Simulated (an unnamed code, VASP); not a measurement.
## Two plane-wave programs on CdF2

```
Cd F
1.0
     0.00000    2.68258    2.68258
     2.68258    0.00000    2.68258
     2.68258    2.68258    0.00000
Cd F
1 2
Cartesian
  0.0000 0.0000 0.0000
  1.3413 1.3413 1.3413
  4.0239 4.0239 4.0239
```

Alike in both runs: task single point; functional PBE-based screened hybrid with a share of 1.0 of exact exchange and HFSCREEN = 0.5; k mesh 4 × 4 × 4; no spin polarisation.

```csv
,VASP,unnamed code
version,VASP 6.6.1,unnamed code
potentials or method,"VASP PAW PBE potentials, release 64 (Cd_sv_GW, F)",plane waves
plane-wave cutoff (eV),520,420
occupations,"gaussian, width 0.01 eV",fixed
valence electrons in the cell,34,34
```

The unnamed code gave:

* gap on the k mesh at the Fermi level (eV): 9.10

**Question.** Which values does VASP return?

**Answer.** gap on the k mesh at the Fermi level (eV): 9.05.

VASP's potentials were made for PBE, not for PBE-based screened hybrid. The unnamed code's warnings: stress exchange threshold loose, stress scf threshold loose.

The k mesh is coarse, so the values compare programs but aren't converged.

How long it took:

- unnamed code: 54 s of wall time on 4 threads (processor not recorded), started by `dft run input.yaml --threads 4 --pin off --max-ram 3686MiB --backend cpu --events-out ev --progress --plain --runs-dir out`.

Each run was timed once on a shared host, so it is rough. A time includes anything else that the run computed. The unnamed code was a development build.
